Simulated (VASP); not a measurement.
Runs of VASP 6.6.1 on CdTe. The structure is that of space group F-43m (No. 216), or close to it. The cells are those of the table. 

| cell | gap on the mesh (eV) | pressure (GPa) |
| --- | --- | --- |
| a = 4.772 Å, angles 60.0°, 2 atoms | 0.41 | -1.7 |
| a = 4.535 Å, angles 60.0°, 2 atoms | 0.87 | 4.3 |
| a = 4.680 Å, angles 60.0°, 2 atoms | 0.58 | (c) |
| a = 4.817 Å, angles 60.0°, 2 atoms | 0.34 | -2.4 |
| a = 4.585 Å, angles 60.0°, 2 atoms | (a) | (b) |

Alike in all rows: task single point; level PBE; potentials or basis VASP PAW PBE potentials, release 64 (Cd, Te); no spin polarisation; k mesh 10 × 10 × 10; cutoff (eV) 500; smearing gaussian 0.02 eV.

Task: Fill in the values left out.

Result: (a) 0.77; (b) 2.6; (c) 0.1.

Caveats: spin-orbit coupling is left out, which moves the levels of the heavy elements; semilocal functionals underestimate gaps, and a narrow one can read as zero (at least some runs); the cell stands under pressure (at least some runs).

A k mesh can miss the band edges, and the runs leave out spin-orbit coupling on Cd, Te.

Run times: 5 timed runs behind this (PBE single point; inputs of 2 atoms) took 24 to 86 s of wall time each (median 40 s), on one MPI rank of Intel Xeon (Emerald Rapids) or Intel Xeon 8481C. Launch command: `mpirun -np 1 vasp_std > vasp.out`. The hosts were shared with other jobs.
